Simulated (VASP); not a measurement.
# BN (P6_3/mmc) in VASP: notebook

The runs below take BN through G0W0 quasiparticle levels, with LDA, PBE.

Program: VASP 6.6.1. These are calculated values, not measurements. Logs are shortened: lines on timing, memory, paths and dates and some standing lists are left out, and cuts for length are marked.

## 1. The cell of the first run

The structure is hexagonal, space group P6_3/mmc (No. 194). The conventional cell has a = 2.501 Å, b = 2.501 Å, c = 6.893 Å, α = 90.00°, β = 90.00°, γ = 120.00°. B (site symmetry -6m2) has 3 N at 1.44 Å within 1.9 Å. N (site symmetry -6m2) has 3 B at 1.44 Å within 1.9 Å.

## 2. G0W0 quasiparticle levels, LDA

POSCAR reads:

```
BN
1.0
    2.5008381421      0.0000000000      0.0000000000
   -1.2504190710      2.1657893618      0.0000000000
    0.0000000000      0.0000000000      6.8931351828
B N
2 2
Direct
    0.3333333333      0.6666666667      0.2500000000
    0.6666666667      0.3333333333      0.7500000000
    0.6666666667      0.3333333333      0.2500000000
    0.3333333333      0.6666666667      0.7500000000
```

INCAR.step1 reads:

```
PREC = Accurate ; ENCUT = 500
EDIFF = 1E-8 ; ISMEAR = 0
SIGMA = 0.01 ; LREAL = F
LASPH = T ; NELM = 100
ALGO = Normal ; LWAVE = T
LCHARG = F ; GGA = CA
```

INCAR.step2 reads:

```
PREC = Accurate ; ENCUT = 500
EDIFF = 1E-8 ; ISMEAR = 0
SIGMA = 0.01 ; LREAL = F
LASPH = T ; NELM = 1
ALGO = Exact ; LWAVE = T
LCHARG = F ; GGA = CA
NBANDS = 105 ; LOPTICS = T
ISTART = 1
```

INCAR.step3 reads:

```
PREC = Accurate ; ENCUT = 500
EDIFF = 1E-8 ; ISMEAR = 0
SIGMA = 0.01 ; LREAL = F
LASPH = T ; ALGO = EVGW0
LWAVE = F ; LCHARG = F
GGA = CA ; NELMGW = 1
NBANDS = 105 ; ENCUTGW = 60.0
NOMEGA = 48 ; PRECFOCK = Fast
ISTART = 1 ; NBANDSGW = 16
```

KPOINTS reads:

```
Automatic mesh
0
Gamma
  9 9 4
```

Potentials or basis: VASP PAW LDA potentials, release 64 (B_GW, N_GW).

On the command line:

```
> cat potpaw_LDA.64/B_GW/POTCAR potpaw_LDA.64/N_GW/POTCAR > POTCAR
> cp INCAR.step1 INCAR
> mpirun -np 1 vasp_std > vasp.out
> cp INCAR.step2 INCAR
> mpirun -np 1 vasp_std > vasp.out
> cp INCAR.step3 INCAR
> mpirun -np 1 vasp_std > vasp.out
```

OUTCAR:

```text
PREC = Accurate
   ENCUT = 500
   EDIFF = 1E-8
   ISMEAR = 0
   LREAL = F
   LASPH = T
   GGA = CA
   NELMGW = 1
   ENCUTGW = 60.0
   PRECFOCK = Fast
   ISTART = 1

 ion  position               nearest neighbor table
   1  0.333  0.667  0.250-   3 1.44   3 1.44   3 1.44
   2  0.667  0.333  0.750-   4 1.44   4 1.44   4 1.44
   3  0.667  0.333  0.250-   1 1.44   1 1.44   1 1.44
   4  0.333  0.667  0.750-   2 1.44   2 1.44   2 1.44

  LATTYP: Found a hexagonal cell.
 ALAT       =     2.5008381421
 C/A-ratio  =     2.7563299946

  Lattice vectors:

 A1 = (   2.5008381421,   0.0000000000,   0.0000000000)
 A2 = (  -1.2504190710,   2.1657893618,   0.0000000000)
 A3 = (   0.0000000000,   0.0000000000,   6.8931351828)

Analysis of symmetry for initial positions (statically):
=====================================================================
 Subroutine PRICEL returns:
 Original cell was already a primitive cell.

 Routine SETGRP: Setting up the symmetry group for a
 hexagonal supercell.

 Subroutine GETGRP returns: Found 24 space group operations
 (whereof 12 operations were pure point group operations)
 out of a pool of 24 trial point group operations.

The static configuration has the point symmetry D_3d.
 The point group associated with its full space group is D_6h.

Analysis of symmetry for dynamics (positions and initial velocities):
=====================================================================
 Subroutine PRICEL returns:
 Original cell was already a primitive cell.

 Routine SETGRP: Setting up the symmetry group for a
 hexagonal supercell.

 Subroutine GETGRP returns: Found 24 space group operations
 (whereof 12 operations were pure point group operations)
 out of a pool of 24 trial point group operations.

The dynamic configuration has the point symmetry D_3d.
 The point group associated with its full space group is D_6h.

 Subroutine INISYM returns: Found 24 space group operations
 (whereof 12 operations are pure point group operations),
 and found     1 'primitive' translations

----------------------------------------------------------------------------------------

                                     Primitive cell

  volume of cell :      37.3352

  direct lattice vectors                    reciprocal lattice vectors
     2.500838142  0.000000000  0.000000000     0.399865942  0.230862709  0.000000000
    -1.250419071  2.165789362  0.000000000     0.000000000  0.461725419  0.000000000
     0.000000000  0.000000000  6.893135183     0.000000000  0.000000000  0.145071868

  length of vectors
     2.500838142  2.500838142  6.893135183     0.461725419  0.461725419  0.145071868

  position of ions in fractional coordinates (direct lattice)
     0.333333333  0.666666667  0.250000000
     0.666666667  0.333333333  0.750000000
     0.666666667  0.333333333  0.250000000
     0.333333333  0.666666667  0.750000000

  ion indices of the primitive-cell ions
   primitive index   ion index
                 1           1
                 2           2
                 3           3
                 4           4

----------------------------------------------------------------------------------------

 KPOINTS: Automatic mesh

Automatic generation of k-mesh.
 Grid dimensions read from file:
 generate k-points for:    9    9    4

 Generating k-lattice:

  Cartesian coordinates                     Fractional coordinates (reciprocal lattice)
     0.044429549  0.025651412  0.000000000     0.111111111 -0.000000000  0.000000000
     0.000000000  0.051302824  0.000000000     0.000000000  0.111111111  0.000000000
     0.000000000  0.000000000  0.036267967     0.000000000  0.000000000  0.250000000

  Length of vectors
     0.051302824  0.051302824  0.036267967

  Shift w.r.t. Gamma in fractional coordinates (k-lattice)
     0.000000000  0.000000000  0.000000000

 Subroutine IBZKPT returns following result:
 ===========================================

 Found     36 irreducible k-points:

 Following reciprocal coordinates:
            Coordinates               Weight
  0.000000  0.000000  0.000000      1.000000
  0.111111  0.000000  0.000000      6.000000
  0.222222  0.000000  0.000000      6.000000
  0.333333  0.000000  0.000000      6.000000
  0.444444  0.000000  0.000000      6.000000
  0.111111  0.111111  0.000000      6.000000
[... 16 lines left out ...]
  0.333333  0.222222  0.250000     24.000000
  0.333333  0.333333  0.250000      4.000000
 [... further k-points ...]
   k-points           NKPTS =     36   k-points in BZ     NKDIM =    324   number of bands    NBANDS=    105
   number of dos      NEDOS =    301   number of ions     NIONS =      4
   total plane-waves  NPLWV =  16200
   dimension x,y,z NGX =    18 NGY =   18 NGZ =   50
   dimension x,y,z NGXF=    36 NGYF=   36 NGZF=  100
   ions per type =               2   2
   NGX,Y,Z   is equivalent  to a cutoff of  11.97, 11.97, 12.06 a.u.
   NGXF,Y,Z  is equivalent  to a cutoff of  23.93, 23.93, 24.12 a.u.
 SYSTEM =  unknown system
   PREC   = accura    normal or accurate (medium, high low for compatibility)
   ISTART =      1    job   : 0-new  1-cont  2-samecut
   ICHARG =      0    charge: 1-file 2-atom 10-const
   ISPIN  =      1    spin polarized calculation?
   LNONCOLLINEAR =      F non collinear calculations
   LSORBIT =      F    spin-orbit coupling
   LASPH  =      T    aspherical Exc in radial PAW
   ENCUT  =  500.0 eV  36.75 Ry    6.06 a.u.   4.56  4.56 12.57*2*pi/ulx,y,z
   NELM   =     60;   NELMIN=  2; NELMDL=  0     # of ELM steps
   EDIFF  = 0.1E-07   stopping-criterion for ELM
   LREAL  =      F    real-space projection
   EDIFFG = 0.1E-06   stopping-criterion for IOM
   NSW    =      0    number of steps for IOM
   IBRION =     -1    ionic relax: 0-MD 1-quasi-New 2-CG
   NFREE  =      0    steps in history (QN), initial steepest desc. (CG)
   ISIF   =      0    stress and relaxation
   ISYM   =      3    0-nonsym 1-usesym 2-fastsym
   POTIM  = 0.5000    time-step for ionic-motion
   TEBEG  =    0.0;   TEEND  =   0.0 temperature during run
   PSTRESS=    0.0 pullay stress
   NELECT =      16.0000    total number of electrons
   NUPDOWN=      -1.0000    fix difference up-down
   EMIN   =  10.00;   EMAX   =-10.00  energy-range for DOS
   EFERMI =   0.00;   METHOD = LEGACY
   ISMEAR =     0;   SIGMA  =   0.01  broadening in eV -4-tet -1-fermi 0-gaus
   EFERMI_NEDOS =   21; number of points for ismear=-14 and -15
   IALGO  =     38    algorithm
   IMIX   =      4    mixing-type and parameters
     AMIX     =   0.40;   BMIX     =  1.00
     AMIX_MAG =   1.60;   BMIX_MAG =  1.00
  volume/ion in A,a.u.               =       9.33        62.99
  Fermi-wavevector in a.u.,A,eV,Ry     =   1.234266  2.332424 20.727273  1.523412
  Thomas-Fermi vector in A             =   2.368963
   LORBIT       =      0    0 simple, 1 ext, 2 COOP (PROOUT), +10 PAW based schemes
   GGA     = CA    functional components
   LHFCALC =     T    Hartree Fock is set to
   PRECFOCK=fast      Normal, Fast or Accurate (Low or Medium for compatibility)
   ENCUT4O =  -1.0   cutoff for four orbital integrals eV
   NKREDX  =     1    reduce k-point grid by
   NKREDY  =     1    reduce k-point grid by
   NKREDZ  =     1    reduce k-point grid by
   AEXX    =    1.0000 exact exchange contribution
   HFSCREEN=    0.0000 screening length (either q_TF or 0.3 A-1)
   HFSCREENC=   0.0000 screening length for correlation (either q_TF or 0.3 A-1)
   ENCUTFOCK=  -1.0 apply spherical cutoff to Coloumb kernel
   IVDW    =     0    specifies the selected vdW correction
   LEPSILON=     F    determine dielectric tensor
   LRPA    =     F    only Hartree local field effects (RPA)
   LRPAFORCE           =     F    calculate RPA forces
   ENCUTGW             =  60.0    cutoff for response function in eV
   ENCUTGWSOFT         =  48.0    soft cutoff for Coulomb kernel in GW response function in eV
   ENCUTLF             =  -1.0    cutoff for local field effects
   NELMGW              =     1    number of iterations in solving QP/BSE equation
   NELMHF              =     1    number of iterations in the inner HF iteration
   NKREDLFX            =     1    NKREDLFY  =   1   NKREDLFZ  =   1
 non-spin polarized calculation
 Gauss-broadening in eV      SIGMA  =   0.01
  energy-cutoff  :      500.00
  volume of cell :       37.34
 maximum number of plane-waves:       979
 NGX is ok and might be reduce to    18
  NGX = 12; NGY = 12; NGZ = 36
   NGX =  9   NGY =  9   NGZ = 25
 maximum number of plane-waves:        45
 NGX is ok and might be reduce to    10

 QP shifts <psi_nk| G(iteration)W_0 |psi_nk>: iteration 1
 for sc-GW calculations column KS-energies equals QP-energies in previous step
 and V_xc(KS)=  KS-energies - (<T + V_ion + V_H > + <T+V_H+V_ion>^1  + <V_x>^1)

 k-point   1 :       0.0000    0.0000    0.0000
  band No.  KS-energies  QP-energies   sigma(KS)   V_xc(KS)     V^pw_x(r,r')   Z            occupation Imag(sigma)

      1     -15.6666     -17.2810     -18.0885     -15.8285     -26.4877       0.7143       2.0000       1.2165
      2     -15.4304     -17.0429     -18.3550     -16.0961     -26.7163       0.7138       2.0000       1.1555
      3      -4.2820      -5.2298     -13.8793     -12.5785     -18.0635       0.7287       2.0000       0.3670
      4      -2.4339      -3.2325     -15.4932     -14.4229     -19.2942       0.7461       2.0000       0.2195
      5       0.5676       0.1124     -18.8804     -18.3091     -22.5796       0.7967       2.0000       0.1155
      6       0.5676       0.1124     -18.8804     -18.3091     -22.5796       0.7967       2.0000       0.1155
[... 8 lines left out ...]
     15      14.0656      15.4242     -12.3972     -14.1324      -6.9522       0.7829       0.0000      -0.2579
     16      14.7698      16.9133     -12.5248     -15.3662      -6.1900       0.7544       0.0000      -0.6427

 k-point   2 :       0.1111    0.0000    0.0000
  band No.  KS-energies  QP-energies   sigma(KS)   V_xc(KS)     V^pw_x(r,r')   Z            occupation Imag(sigma)

      1     -15.4258     -17.0507     -18.1451     -15.8873     -26.4674       0.7197       2.0000       1.1984
      2     -15.1966     -16.8234     -18.4038     -16.1490     -26.6912       0.7215       2.0000       1.1410
      3      -3.9486      -4.8861     -13.9342     -12.6542     -18.0005       0.7324       2.0000       0.3375
      4      -2.1314      -2.9113     -15.5415     -14.5002     -19.2442       0.7490       2.0000       0.2069
      5      -0.3735      -0.9552     -18.6275     -17.8885     -22.4873       0.7871       2.0000       0.1293
      6      -0.3543      -0.9322     -18.6280     -17.8949     -22.4723       0.7884       2.0000       0.1288
[... 8 lines left out ...]
     15      14.5132      16.7618     -12.1003     -14.9215      -7.2856       0.7971       0.0000      -0.1414
     16      14.8339      16.4035     -12.4184     -14.4257      -6.9919       0.7819       0.0000      -0.2882
[... 421 lines left out ...]
 k-point  24 :       0.3333    0.3333    0.2500
  band No.  KS-energies  QP-energies   sigma(KS)   V_xc(KS)     V^pw_x(r,r')   Z            occupation Imag(sigma)

      1     -11.8235     -13.5641     -19.6325     -17.4450     -27.0325       0.7957       2.0000       0.9424
      2     -11.8235     -13.5641     -19.6325     -17.4450     -27.0325       0.7957       2.0000       0.9424
      3      -6.1138      -6.8996     -16.8304     -15.7499     -21.9386       0.7271       2.0000       0.3333
      4      -6.0259      -6.8050     -16.9305     -15.8615     -22.0324       0.7288       2.0000       0.3264
      5      -5.1506      -6.2135     -17.4162     -15.9771     -22.5078       0.7386       2.0000       0.2522
      6      -5.1506      -6.2135     -17.4162     -15.9771     -22.5078       0.7386       2.0000       0.2522
[... 8 lines left out ...]
     15      18.3883      19.8260      -9.6650     -11.4333      -4.6899       0.8131       0.0000      -0.3192
     16      19.3006      21.1204     -11.5867     -13.8721      -6.2370       0.7963       0.0000      -0.3608

 [... further k-points ...]
```

It took 45 min on 1 thread of Intel Xeon 8259CL, shared host; peak memory 1 GiB.

What came out:

```yaml
Quasiparticle_gap: 5.72 eV
Least_direct_quasiparticle_gap: 6.23 eV
Band_gap_of_the_starting_levels_on_the_mesh: 4.27 eV
Least_direct_gap_of_the_starting_levels_on_the_mesh: 4.53 eV
```

Caveat: bands, screening cutoff and mesh are small and nothing is extrapolated, so the quasiparticle values aren't converged.

## 3. G0W0 quasiparticle levels, PBE

POSCAR is that of step 2.

INCAR.step1 reads:

```
PREC = Accurate ; ENCUT = 500
EDIFF = 1E-8 ; ISMEAR = 0
SIGMA = 0.01 ; LREAL = F
LASPH = T ; NELM = 60
ALGO = Normal ; LWAVE = T
LCHARG = F ; GGA = PE
```

INCAR.step2 reads:

```
PREC = Accurate ; ENCUT = 500
EDIFF = 1E-8 ; ISMEAR = 0
SIGMA = 0.01 ; LREAL = F
LASPH = T ; NELM = 1
ALGO = Exact ; LWAVE = T
LCHARG = F ; GGA = PE
NBANDS = 57 ; LOPTICS = T
ISTART = 1
```

INCAR.step3, as its differences from that of step 2:

```diff
@@ -5,4 +5,4 @@
 LWAVE = F ; LCHARG = F
-GGA = CA ; NELMGW = 1
-NBANDS = 105 ; ENCUTGW = 60.0
+GGA = PE ; NELMGW = 1
+NBANDS = 57 ; ENCUTGW = 150.0
 NOMEGA = 48 ; PRECFOCK = Fast
```

KPOINTS reads:

```
regular mesh
0
Gamma
  12 12 4
```

Potentials or basis: VASP PAW PBE potentials, release 64 (B_GW, N_GW).

On the command line:

```
> cat potpaw_PBE.64/B_GW/POTCAR potpaw_PBE.64/N_GW/POTCAR > POTCAR
> cp INCAR.step1 INCAR
> mpirun -np 1 vasp_std > vasp.out
> cp INCAR.step2 INCAR
> mpirun -np 1 vasp_std > vasp.out
> cp INCAR.step3 INCAR
> mpirun -np 1 vasp_std > vasp.out
```

OUTCAR:

```text
PREC = Accurate
   ENCUT = 500
   EDIFF = 1E-8
   ISMEAR = 0
   LREAL = F
   LASPH = T
   GGA = PE
   NELMGW = 1
   ENCUTGW = 150.0
   PRECFOCK = Fast
   ISTART = 1

 ion  position               nearest neighbor table
   1  0.333  0.667  0.250-   3 1.44   3 1.44   3 1.44
   2  0.667  0.333  0.750-   4 1.44   4 1.44   4 1.44
   3  0.667  0.333  0.250-   1 1.44   1 1.44   1 1.44
   4  0.333  0.667  0.750-   2 1.44   2 1.44   2 1.44

[... 182 lines left out ...]
   ENCUTGW             = 150.0    cutoff for response function in eV
   ENCUTGWSOFT         = 120.0    soft cutoff for Coulomb kernel in GW response function in eV
   ENCUTLF             =  -1.0    cutoff for local field effects
   NELMGW              =     1    number of iterations in solving QP/BSE equation
   NELMHF              =     1    number of iterations in the inner HF iteration
   NKREDLFX            =     1    NKREDLFY  =   1   NKREDLFZ  =   1
 non-spin polarized calculation
 Gauss-broadening in eV      SIGMA  =   0.01
  energy-cutoff  :      500.00
  volume of cell :       37.34
 maximum number of plane-waves:       979
  NGX = 12; NGY = 12; NGZ = 36
   NGX =  9   NGY =  9   NGZ = 25
 maximum number of plane-waves:       175

 QP shifts <psi_nk| G(iteration)W_0 |psi_nk>: iteration 1
 for sc-GW calculations column KS-energies equals QP-energies in previous step
 and V_xc(KS)=  KS-energies - (<T + V_ion + V_H > + <T+V_H+V_ion>^1  + <V_x>^1)

 k-point   1 :       0.0000    0.0000    0.0000
  band No.  KS-energies  QP-energies   sigma(KS)   V_xc(KS)     V^pw_x(r,r')   Z            occupation Imag(sigma)

      1     -15.7606     -17.3930     -18.2611     -15.9816     -26.6503       0.7161       2.0000       1.3726
      2     -15.5412     -17.1464     -18.4970     -16.2503     -26.8618       0.7144       2.0000       1.3167
      3      -4.0478      -5.2005     -13.9657     -12.3668     -18.2067       0.7209       2.0000       0.3522
      4      -2.2835      -3.2367     -15.5398     -14.2475     -19.4109       0.7376       2.0000       0.2140
      5       0.7003      -0.0487     -19.1158     -18.1727     -22.6003       0.7941       2.0000       0.1057
      6       0.7003      -0.0487     -19.1158     -18.1727     -22.6003       0.7941       2.0000       0.1057
[... 456 lines left out ...]
      3      -4.8634      -6.0781     -17.8228     -16.1857     -22.5792       0.7420       2.0000       0.2480
      4      -4.8238      -6.0313     -17.8694     -16.2432     -22.6201       0.7426       2.0000       0.2456
      5      -1.5557      -2.4903     -18.5475     -17.3437     -22.4900       0.7764       2.0000       0.1369
      6      -1.5256      -2.4539     -18.5755     -17.3803     -22.5143       0.7768       2.0000       0.1364
[... 8 lines left out ...]
     15      18.6861      20.0347     -10.0841     -11.8057      -4.6161       0.7833       0.0000      -0.4903
     16      20.6711      22.1746     -10.3229     -12.2226      -4.7202       0.7914       0.0000      -0.5779

 [... further k-points ...]
```

It took 46 min on 1 thread of Intel Xeon Platinum 8559C (Emerald Rapids), shared host; peak memory 1.2 GiB.

What came out:

```
Quasiparticle gap                                   : 5.83 eV
Least direct quasiparticle gap                      : 6.31 eV
Band gap of the starting levels on the mesh         : 4.35 eV
Least direct gap of the starting levels on the mesh : 4.68 eV
```

Caveat: bands, screening cutoff and mesh are small and nothing is extrapolated, so the quasiparticle values aren't converged.
